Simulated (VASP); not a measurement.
# Ga (Pm-3m) in VASP: settings compared

Aim: see how the results for Ga move with the level of theory and the settings. Levels: PBE, PBEsol. Tasks: elastic constants.

Program: VASP 6.6.1. These are calculated values, not measurements. Logs are shortened: lines on timing, memory, paths and dates and some standing lists are left out, and cuts for length are marked.

## (1) The cell of the first run

The structure is cubic, space group Pm-3m (No. 221). The conventional cell has a = 2.716 Å, b = 2.716 Å, c = 2.716 Å, α = 90.00°, β = 90.00°, γ = 90.00°. Ga (site symmetry m-3m) has 6 Ga at 2.72 Å within 3.6 Å.

This isn't the form of Ga at room conditions, which is orthorhombic.

## (2) Elastic constants, PBE

Contents of INCAR:

```
  ALGO = Normal
  EDIFF = 1E-8
  ENCUT = 500
  GGA = PE
  GGA_COMPAT = F
  IBRION = 6
  ISIF = 3
  ISMEAR = -1
  LASPH = T
  LCHARG = F
  LREAL = F
  LWAVE = F
  NELM = 120
  NFREE = 2
  NSW = 1
  POTIM = 0.015
  PREC = Accurate
  SIGMA = 0.05
```

Contents of KPOINTS:

```
k-points
0
Gamma
  7 7 7
```

Contents of POSCAR:

```
Ga
1.0
    2.7164800000      0.0000000000      0.0000000000
    0.0000000000      2.7164800000      0.0000000000
    0.0000000000      0.0000000000      2.7164800000
Ga
1
Direct
    0.0000000000      0.0000000000      0.0000000000
```

Potentials or basis: VASP PAW PBE potentials, release 64 (Ga_d).

On the command line:

```console
cat potpaw_PBE.64/Ga_d/POTCAR > POTCAR
mpirun -np 1 vasp_std > vasp.out
```

OUTCAR:

```text
EDIFF = 1E-8
   ENCUT = 500
   GGA = PE
   IBRION = 6
   ISIF = 3
   ISMEAR = -1
   LASPH = T
   LREAL = F
   NELM = 120
   NFREE = 2
   NSW = 1
   POTIM = 0.015
   PREC = Accurate

 ion  position               nearest neighbor table
   1  0.000  0.000  0.000-

  LATTYP: Found a simple cubic cell.
 ALAT       =     2.7164800000

  Lattice vectors:

 A1 = (   2.7164800000,   0.0000000000,   0.0000000000)
 A2 = (   0.0000000000,   2.7164800000,   0.0000000000)
 A3 = (   0.0000000000,   0.0000000000,   2.7164800000)

Analysis of symmetry for initial positions (statically):
=====================================================================
 Subroutine PRICEL returns:
 Original cell was already a primitive cell.

 Routine SETGRP: Setting up the symmetry group for a
 simple cubic supercell.

 Subroutine GETGRP returns: Found 48 space group operations
 (whereof 48 operations were pure point group operations)
 out of a pool of 48 trial point group operations.

The static configuration has the point symmetry O_h .

Analysis of symmetry for dynamics (positions and initial velocities):
=====================================================================
 Subroutine PRICEL returns:
 Original cell was already a primitive cell.

 Routine SETGRP: Setting up the symmetry group for a
 simple cubic supercell.

 Subroutine GETGRP returns: Found 48 space group operations
 (whereof 48 operations were pure point group operations)
 out of a pool of 48 trial point group operations.

The dynamic configuration has the point symmetry O_h .

 Subroutine INISYM returns: Found 48 space group operations
 (whereof 48 operations are pure point group operations),
 and found     1 'primitive' translations

----------------------------------------------------------------------------------------

                                     Primitive cell

  volume of cell :      20.0456

  direct lattice vectors                    reciprocal lattice vectors
     2.716480000  0.000000000  0.000000000     0.368123454  0.000000000  0.000000000
     0.000000000  2.716480000  0.000000000     0.000000000  0.368123454  0.000000000
     0.000000000  0.000000000  2.716480000     0.000000000  0.000000000  0.368123454

  length of vectors
     2.716480000  2.716480000  2.716480000     0.368123454  0.368123454  0.368123454

  position of ions in fractional coordinates (direct lattice)
     0.000000000  0.000000000  0.000000000

  ion indices of the primitive-cell ions
   primitive index   ion index
                 1           1

----------------------------------------------------------------------------------------

 KPOINTS: k-points

Automatic generation of k-mesh.
 Grid dimensions read from file:
 generate k-points for:    7    7    7

 Generating k-lattice:

  Cartesian coordinates                     Fractional coordinates (reciprocal lattice)
     0.052589065  0.000000000  0.000000000     0.142857143  0.000000000  0.000000000
     0.000000000  0.052589065  0.000000000     0.000000000  0.142857143  0.000000000
     0.000000000  0.000000000  0.052589065     0.000000000  0.000000000  0.142857143

  Length of vectors
     0.052589065  0.052589065  0.052589065

  Shift w.r.t. Gamma in fractional coordinates (k-lattice)
     0.000000000  0.000000000  0.000000000

 Subroutine IBZKPT returns following result:
 ===========================================

 Found     20 irreducible k-points:

 Following reciprocal coordinates:
            Coordinates               Weight
  0.000000  0.000000  0.000000      1.000000
  0.142857  0.000000  0.000000      6.000000
  0.285714  0.000000  0.000000      6.000000
  0.428571  0.000000  0.000000      6.000000
  0.142857  0.142857  0.000000     12.000000
  0.285714  0.142857  0.000000     24.000000
[... 12 lines left out ...]
  0.428571  0.428571  0.285714     24.000000
  0.428571  0.428571  0.428571      8.000000
   k-points           NKPTS =     20   k-points in BZ     NKDIM =     20   number of bands    NBANDS=     10
   number of dos      NEDOS =    301   number of ions     NIONS =      1
   total plane-waves  NPLWV =   8000
   dimension x,y,z NGX =    20 NGY =   20 NGZ =   20
   dimension x,y,z NGXF=    40 NGYF=   40 NGZF=   40
   ions per type =               1
   NGX,Y,Z   is equivalent  to a cutoff of  12.24, 12.24, 12.24 a.u.
   NGXF,Y,Z  is equivalent  to a cutoff of  24.48, 24.48, 24.48 a.u.
 SYSTEM =  unknown system
   PREC   = accura    normal or accurate (medium, high low for compatibility)
   ISTART =      0    job   : 0-new  1-cont  2-samecut
   ICHARG =      2    charge: 1-file 2-atom 10-const
   ISPIN  =      1    spin polarized calculation?
   LNONCOLLINEAR =      F non collinear calculations
   LSORBIT =      F    spin-orbit coupling
   LASPH  =      T    aspherical Exc in radial PAW
   ENCUT  =  500.0 eV  36.75 Ry    6.06 a.u.   4.95  4.95  4.95*2*pi/ulx,y,z
   NELM   =    120;   NELMIN=  2; NELMDL= -5     # of ELM steps
   EDIFF  = 0.1E-07   stopping-criterion for ELM
   LREAL  =      F    real-space projection
   EDIFFG = 0.1E-06   stopping-criterion for IOM
   NSW    =     49    number of steps for IOM
   IBRION =      6    ionic relax: 0-MD 1-quasi-New 2-CG
   NFREE  =      2    steps in history (QN), initial steepest desc. (CG)
   ISIF   =      3    stress and relaxation
   ISYM   =      2    0-nonsym 1-usesym 2-fastsym
   POTIM  = 0.0150    time-step for ionic-motion
   TEBEG  =    0.0;   TEEND  =   0.0 temperature during run
   PSTRESS=    0.0 pullay stress
   NELECT =      13.0000    total number of electrons
   NUPDOWN=      -1.0000    fix difference up-down
   EMIN   =  10.00;   EMAX   =-10.00  energy-range for DOS
   EFERMI =   0.00;   METHOD = LEGACY
   ISMEAR =    -1;   SIGMA  =   0.05  broadening in eV -4-tet -1-fermi 0-gaus
   EFERMI_NEDOS =   21; number of points for ismear=-14 and -15
   IALGO  =     38    algorithm
   IMIX   =      4    mixing-type and parameters
     AMIX     =   0.40;   BMIX     =  1.00
     AMIX_MAG =   1.60;   BMIX_MAG =  1.00
  volume/ion in A,a.u.               =      20.05       135.27
  Fermi-wavevector in a.u.,A,eV,Ry     =   1.417042  2.677821 27.320614  2.008008
  Thomas-Fermi vector in A             =   2.538314
   LORBIT       =      0    0 simple, 1 ext, 2 COOP (PROOUT), +10 PAW based schemes
   GGA     = PE    functional components
   LHFCALC =     F    Hartree Fock is set to
   AEXX    =    0.0000 exact exchange contribution
   IVDW    =     0    specifies the selected vdW correction
   LEPSILON=     F    determine dielectric tensor
   LRPA    =     F    only Hartree local field effects (RPA)
 finite differences with symmetry
 non-spin polarized calculation
  energy-cutoff  :      500.00
  volume of cell :       20.05
 maximum number of plane-waves:       521
 NGX is ok and might be reduce to    20

--------------------------------------- Ionic step        1  -------------------------------------------

 number of electron      13.0000027 magnetization

 Free energy of the ion-electron system (eV)
  ---------------------------------------------------
  ext. energy  EPLUGINS =         0.00000000
  ---------------------------------------------------
  free energy    TOTEN  =        -2.83083733 eV

  energy without entropy =       -2.82298553  energy(sigma->0) =       -2.82691143

------------------------ aborting loop because EDIFF is reached ----------------------------------------

  FORCE on cell =-STRESS in cart. coord.  units (eV):
  Direction    XX          YY          ZZ          XY          YZ          ZX
  --------------------------------------------------------------------------------------
  -------------------------------------------------------------------------------------
  Total       -0.0962169     -0.0962169     -0.0962169      0.0000000      0.0000000     -0.0000000
  in kB       -7.6902868     -7.6902868     -7.6902868      0.0000000      0.0000000     -0.0000000
  external PRESSURE =      -7.6902868 kB  Pullay stress =       0.0000000 kB
[... 86 lines left out ...]
  FREE ENERGIE OF THE ION-ELECTRON SYSTEM (eV)
  ---------------------------------------------------
  free  energy   TOTEN  =        -2.8302027448 eV

  energy  without entropy=       -2.8233339971  energy(sigma->0) =       -2.82676837

[... ionic steps 4 to 12 ...]

--------------------------------------- Ionic step       13  -------------------------------------------

 number of electron      13.0000027 magnetization

------------------------ aborting loop because EDIFF is reached ----------------------------------------

  FORCE on cell =-STRESS in cart. coord.  units (eV):
  Direction    XX          YY          ZZ          XY          YZ          ZX
  --------------------------------------------------------------------------------------
  -------------------------------------------------------------------------------------
  Total       -0.1037891     -0.0397527     -0.1117347      0.0000000      0.0000000     -0.1967520
  in kB       -8.2955040     -3.1772936     -8.9305674      0.0000000      0.0000000    -15.7257080
  external PRESSURE =      -6.8011217 kB  Pullay stress =       0.0000000 kB
[... 55 lines left out ...]
  energy  without entropy=       -2.8229735114  energy(sigma->0) =       -2.82689943

--------------------------------------- Ionic step       15  -------------------------------------------

 number of electron      13.0000018 magnetization

 Free energy of the ion-electron system (eV)
  ---------------------------------------------------
  ext. energy  EPLUGINS =         0.00000000
  ---------------------------------------------------
  free energy    TOTEN  =        -2.83082533 eV

  energy without entropy =       -2.82297351  energy(sigma->0) =       -2.82689942

 E-fermi :   4.8129     XC(G=0): -10.6378

 val. band max:        4.7617680656   @ k =   0.4286   0.4286   0.1429
 cond. band min:       4.8551424871   @ k =   0.4286   0.4286   0.4286
 fundamental gap:      0.0933744215
 Fermi energy:         4.8129279645

 k-point     1 :       0.0000    0.0000    0.0000
  band No.  band energies     occupation
      1     -10.3738      2.00000
      2     -10.3738      2.00000
      3      -9.8610      2.00000
      4      -9.8610      2.00000
      5      -9.8610      2.00000
      6      -5.8040      2.00000
      7      13.7108      0.00000
      8      13.7108      0.00000
      9      13.7108      0.00000
     10      16.6374      0.00000
[... 273 lines left out ...]
  FREE ENERGIE OF THE ION-ELECTRON SYSTEM (eV)
  ---------------------------------------------------
  free  energy   TOTEN  =        -2.8308253327 eV

  energy  without entropy=       -2.8229735132  energy(sigma->0) =       -2.82689942

 INTERNAL STRAIN TENSORS FROM STRAINED CELLS
 ============================================

 INTERNAL STRAIN TENSOR FOR ION    1 for displacements in x,y,z  (eV/Angst):
          X           Y           Z          XY          YZ          ZX
  --------------------------------------------------------------------------------
  x     0.00000     0.00000     0.00000     0.00000     0.00000    -0.00000
  y     0.00000     0.00000     0.00000     0.00000     0.00000     0.00000
  z     0.00000     0.00000     0.00000     0.00000     0.00000     0.00000

 INTERNAL STRAIN TENSORS FROM DISPLACED ATOMS
 ============================================

 INTERNAL STRAIN TENSOR FOR ION    1 for displacements in x,y,z  (eV/Angst):
          X           Y           Z          XY          YZ          ZX
  --------------------------------------------------------------------------------
  x     0.00000     0.00000     0.00000     0.00000     0.00000     0.00000
  y     0.00000     0.00000     0.00000     0.00000     0.00000     0.00000
  z     0.00000     0.00000     0.00000     0.00000     0.00000     0.00000

 Eigenvectors and eigenvalues of the dynamical matrix
 ----------------------------------------------------

   1 f/i=    0.000000 THz     0.000000 2PiTHz    0.000000 cm-1     0.000000 meV
             X         Y         Z           dx          dy          dz
      0.000000  0.000000  0.000000     0.956674   -0.291162    0.000000

   2 f/i=    0.000000 THz     0.000000 2PiTHz    0.000000 cm-1     0.000000 meV
             X         Y         Z           dx          dy          dz
      0.000000  0.000000  0.000000    -0.291162   -0.956674    0.000000

   3 f/i=    0.000000 THz     0.000000 2PiTHz    0.000000 cm-1     0.000000 meV
             X         Y         Z           dx          dy          dz
      0.000000  0.000000  0.000000     0.000000    0.000000    1.000000

--------------------------------------------------------------------------------------------------------

 ELASTIC MODULI CONTR FROM IONIC RELAXATION (kBar)
 Direction    XX          YY          ZZ          XY          YZ          ZX
 --------------------------------------------------------------------------------
 XX           0.0000      0.0000      0.0000      0.0000      0.0000      0.0000
 YY           0.0000      0.0000      0.0000      0.0000      0.0000      0.0000
 ZZ           0.0000      0.0000      0.0000      0.0000      0.0000      0.0000
 XY           0.0000      0.0000      0.0000      0.0000      0.0000      0.0000
 YZ           0.0000      0.0000      0.0000      0.0000      0.0000      0.0000
 ZX           0.0000      0.0000      0.0000      0.0000      0.0000      0.0000
 --------------------------------------------------------------------------------

 TOTAL ELASTIC MODULI (kBar)
 Direction    XX          YY          ZZ          XY          YZ          ZX
 --------------------------------------------------------------------------------
 XX        1334.4542   -109.6066   -109.6066     -0.0000     -0.0000     -0.0000
 YY        -109.6066   1334.4542   -109.6066      0.0000      0.0000      0.0000
 ZZ        -109.6066   -109.6066   1334.4542     -0.0000      0.0000     -0.0000
 XY          -0.0000      0.0000     -0.0000  -1047.4061      0.0000      0.0000
 YZ          -0.0000      0.0000      0.0000      0.0000  -1047.4061      0.0000
 ZX          -0.0000      0.0000     -0.0000      0.0000      0.0000  -1047.4061
 --------------------------------------------------------------------------------
```

Wall time 58 s (1 thread of Intel Xeon Platinum 8488C (Sapphire Rapids), shared host); peak memory 0.15 GiB.

What came out:

```
Elastic constants C11, C12, C44 : 133, -12, -105 GPa
Voigt bulk modulus              : 36 GPa
```

Elastic tensor in Voigt notation (GPa, in the Cartesian axes of the cell as first typed):
```
 133  -12  -12    0    0    0
 -12  133  -12    0    0    0
 -12  -12  133    0    0    0
   0    0    0 -105    0    0
   0    0    0    0 -105    0
   0    0    0    0    0 -105
```

Clamped-ion elastic tensor (GPa):
```
 133  -12  -12    0    0    0
 -12  133  -12    0    0    0
 -12  -12  133    0    0    0
   0    0    0 -105    0    0
   0    0    0    0 -105    0
   0    0    0    0    0 -105
```

On the elastic constants: the cell is under a tension of 0.77 GPa (a pressure of −0.77 GPa), the mean of the first three numbers on OUTCAR's first "in kB" line. By the convention of its IBRION = 6 tables, VASP leaves the pressure out of the nine constants of the upper-left block (C11, C12, …, C33). The slopes of stress against strain, which give the moduli and decide stability, include it. So 0.77 GPa was taken from those nine, and the others, such as C44, are unchanged. The table in the OUTCAR excerpt is as VASP printed it.

Caveat: the elastic tensor has a negative eigenvalue, so either the cell is unstable as it stands or the mesh is too thin.

## (3) Elastic constants, PBEsol

Contents of INCAR:

```
PREC = Accurate
ENCUT = 500
EDIFF = 1E-8
ISMEAR = -1
SIGMA = 0.05
LREAL = F
LASPH = T
NELM = 120
ALGO = Normal
ISIF = 3
LWAVE = F
LCHARG = F
GGA = PS
NBANDS = 12
IBRION = 6
NFREE = 2
POTIM = 0.015
NSW = 1
GGA_COMPAT = F
```

Contents of KPOINTS:

```
Automatic mesh
0
Gamma
  7 7 7
```

POSCAR is that of step 2.

Potentials or basis: VASP PAW PBE potentials, release 64 (Ga_d).

On the command line:

```console
cat potpaw_PBE.64/Ga_d/POTCAR > POTCAR
mpirun -np 1 vasp_std > vasp.out
```

OUTCAR:

```text
PREC = Accurate
   ENCUT = 500
   EDIFF = 1E-8
   ISMEAR = -1
   LREAL = F
   LASPH = T
   NELM = 120
   ISIF = 3
   GGA = PS
   IBRION = 6
   NFREE = 2
   POTIM = 0.015
   NSW = 1

 ion  position               nearest neighbor table
   1  0.000  0.000  0.000-

  LATTYP: Found a simple cubic cell.
 ALAT       =     2.7164800000

  Lattice vectors:
[... 723 lines left out ...]
      0.000000  0.000000  0.000000     1.000000    0.000000    0.000000

   2 f/i=    0.000000 THz     0.000000 2PiTHz    0.000000 cm-1     0.000000 meV
             X         Y         Z           dx          dy          dz
      0.000000  0.000000  0.000000     0.000000    1.000000    0.000000

   3 f/i=    0.000000 THz     0.000000 2PiTHz    0.000000 cm-1     0.000000 meV
             X         Y         Z           dx          dy          dz
      0.000000  0.000000  0.000000     0.000000    0.000000    1.000000

--------------------------------------------------------------------------------------------------------

 ELASTIC MODULI CONTR FROM IONIC RELAXATION (kBar)
 Direction    XX          YY          ZZ          XY          YZ          ZX
 --------------------------------------------------------------------------------
 XX           0.0000      0.0000      0.0000      0.0000      0.0000      0.0000
 YY           0.0000      0.0000      0.0000      0.0000      0.0000      0.0000
 ZZ           0.0000      0.0000      0.0000      0.0000      0.0000      0.0000
 XY           0.0000      0.0000      0.0000      0.0000      0.0000      0.0000
 YZ           0.0000      0.0000      0.0000      0.0000      0.0000      0.0000
 ZX           0.0000      0.0000      0.0000      0.0000      0.0000      0.0000
 --------------------------------------------------------------------------------

 TOTAL ELASTIC MODULI (kBar)
 Direction    XX          YY          ZZ          XY          YZ          ZX
 --------------------------------------------------------------------------------
 XX        1258.0824   -106.1075   -106.1075      0.0000      0.0000      0.0000
 YY        -106.1075   1258.0824   -106.1075     -0.0000      0.0000      0.0000
 ZZ        -106.1075   -106.1075   1258.0824      0.0000     -0.0000     -0.0000
 XY           0.0000     -0.0000      0.0000  -1023.9304      0.0000      0.0000
 YZ           0.0000      0.0000     -0.0000      0.0000  -1023.9304      0.0000
 ZX           0.0000      0.0000     -0.0000      0.0000      0.0000  -1023.9304
 --------------------------------------------------------------------------------
```

Wall time 68 s (1 thread of Intel Xeon Platinum 8488C (Sapphire Rapids), shared host); peak memory 0.16 GiB.

Results:

| Property | Result |
| --- | --- |
| Elastic constants C11, C12, C44 | 122, -15, -102 GPa |
| Voigt bulk modulus | 31 GPa |

Elastic tensor in Voigt notation (GPa, in the Cartesian axes of the cell as first typed):
```
 122  -15  -15    0    0    0
 -15  122  -15    0    0    0
 -15  -15  122    0    0    0
   0    0    0 -102    0    0
   0    0    0    0 -102    0
   0    0    0    0    0 -102
```

Clamped-ion elastic tensor (GPa):
```
 122  -15  -15    0    0    0
 -15  122  -15    0    0    0
 -15  -15  122    0    0    0
   0    0    0 -102    0    0
   0    0    0    0 -102    0
   0    0    0    0    0 -102
```

On the elastic constants: here the cell is under a tension of 4.1 GPa (a pressure of −4.1 GPa), so 4.1 GPa was taken from the nine constants of the upper-left block (C11, C12, …, C33). That makes C11 122 GPa in place of 126, and the Voigt bulk modulus 31 GPa in place of 35. The table in the OUTCAR excerpt is as VASP printed it.

Caveat: the cell is under stress, which shifts elastic constants; the elastic tensor has a negative eigenvalue, so either the cell is unstable as it stands or the mesh is too thin; the PAW data sets were made with another functional, which shifts forces and pressure a little.
